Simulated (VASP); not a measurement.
A run of VASP 6.6.1 is set up as follows.

Contents of INCAR:

```
PREC     = Accurate       # precision mode
ENCUT    = 520            # plane-wave cutoff, eV
EDIFF    = 1E-6           # SCF threshold, eV
ISMEAR   = 0              # smearing method
SIGMA    = 0.1            # smearing width, eV
LREAL    = F              # projectors in reciprocal space
LASPH    = T              # aspherical terms in the spheres
NELM     = 120            # most SCF steps
ALGO     = Normal         # electronic algorithm
ISIF     = 2              # what is computed and relaxed
LWAVE    = F              # write WAVECAR
LCHARG   = T              # write CHGCAR
LDIPOL   = T            
IDIPOL   = 3            
DIPOL    = 0.5 0.5 0.315
GGA      = PE             # functional
LELF     = T              # ELF
LVHAR    = T            
LVACPOTAV= T            
NBANDS   = 38             # bands
GGA_COMPAT= F            
NELMDL   = -8
```

Contents of KPOINTS:

```
Automatic mesh
0
Gamma
  6 3 1
```

Contents of POSCAR:

```
HC6
1.0
    4.9326910638      0.0000000000      0.0000000000
   -1.2331727660      8.7858796651      0.0000000000
    0.0000000000      0.0000000000     22.7907133841
C H
12 2
Direct
    0.0197005045      0.0788020181      0.1755100831
    0.5197005045      0.0788020181      0.1755100831
    0.2746256306      0.0985025226      0.2058124647
    0.7746256306      0.0985025226      0.2058124647
    0.2844758829      0.1379035317      0.2664172279
    0.7844758829      0.1379035317      0.2664172279
    0.0392967069      0.1571967486      0.2959398808
    0.5392967069      0.1571967486      0.2959398808
    0.0496769807      0.1987213712      0.3592739175
    0.5496769807      0.1987213712      0.3592739175
    0.3040736564      0.2163109051      0.3857147091
    0.8040736564      0.2163109051      0.3857147091
    0.3609883624      1.2075161382      0.5173472715
    0.4927622747      1.2075161382      0.5173472715
```

Potentials or basis: VASP PAW PBE potentials, release 64 (C, H).

Run with:

```bash
$ cat potpaw_PBE.64/C/POTCAR potpaw_PBE.64/H/POTCAR > POTCAR
$ mpirun -np 1 vasp_std > vasp.out
```

Predict the band gap on the k mesh.

0.09 eV.

What does it give for the largest force?

4.928 eV/Å.

Forces in eV/Å, atoms in the order of the input:
```
C   -0.006  0.405  1.638
C    0.006  0.407  1.646
C   -0.004 -0.799 -3.187
C    0.005 -0.796 -3.179
C   -0.020  0.375  1.478
C    0.019  0.378  1.486
C    0.011 -0.005 -0.008
C   -0.012  0.005  0.022
C   -0.004 -0.009 -0.076
C    0.002  0.042  0.131
C   -0.089 -0.010 -0.059
C    0.074  0.006  0.097
H   -4.909  0.001 -0.003
H    4.928  0.000  0.013
```

Timing: the PBE single point behind this (14 atoms in its input) took 20 min of wall time on one MPI rank of virtual AMD Turin. The host was shared with other jobs, which can slow a run.
